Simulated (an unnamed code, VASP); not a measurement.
## Two plane-wave programs on CaMgAsO4F

```
CELL_PARAMETERS angstrom
3.39974 -4.52734 0.00000
3.39974 4.52734 0.00000
-2.87514 0.00000 6.60838
ATOMIC_POSITIONS crystal
Ca 0.16461 0.82976 0.24243
Ca 0.82976 0.16461 0.74243
Mg 0.49702 0.49535 0.00047
Mg 0.49535 0.49702 0.50047
As 0.17616 0.81811 0.74938
As 0.81811 0.17616 0.24938
O 0.75621 0.87795 0.07812
O 0.39708 0.82545 0.62027
O 0.16916 0.59720 0.87919
O 0.23535 0.11407 0.92280
O 0.82545 0.39708 0.12027
O 0.59720 0.16916 0.37919
O 0.87795 0.75621 0.57812
O 0.11407 0.23535 0.42280
F 0.57708 0.41243 0.74954
F 0.41243 0.57708 0.24954
```

Alike in both runs: task electric field gradients; functional r2SCAN; k mesh 5 × 5 × 4; occupations fermi-dirac, width 0.02 eV; no spin polarisation.

|  | VASP | unnamed code |
| --- | --- | --- |
| version | VASP 6.6.1 | unnamed code |
| potentials or method | VASP PAW PBE potentials, release 64 (Ca_sv, Mg, As, O, F) | plane-wave PAW, scalar-relativistic |
| plane-wave cutoff (eV) | 520 | 500 |
| valence electrons in the cell | 96 | 132 |

```tsv
	VASP	unnamed code	unnamed code less VASP
gap on the k mesh at the Fermi level (eV)	4.59	4.61	+0.023
pressure (GPa)	-5.8	-6.5	-0.73
traceless stress, the component that is largest in VASP (GPa)	0.43	0.40	-0.025
rms of the force components (eV/Å)	0.260	0.362	+0.1021
size of Vzz on the site where it differs most (V/Å²)	37.2	38.8	+1.57
```

VASP's potentials were made for PBE, not for r2SCAN. Atom by atom the forces differ by 0.110 eV/Å (rms over components). The functional is the same, so the differences come from potentials, cutoffs and numerics. VASP's potentials hold 96 valence electrons a cell and the unnamed code's 132, so a difference there can come from the potentials and not from the codes.

Cost of the runs:

- unnamed code: 130 s of wall time on 1 thread of an Arm Neoverse V2, started by `dft run input.yaml --threads 1 --pin off --max-ram 2560MiB --backend cpu --events-out ev --progress --plain --runs-dir out`.

Each time is that of a single run on a shared host, so it is rough. A run may also have computed things that aren't shown. The unnamed code was a development build. These times show the scale of the cost.
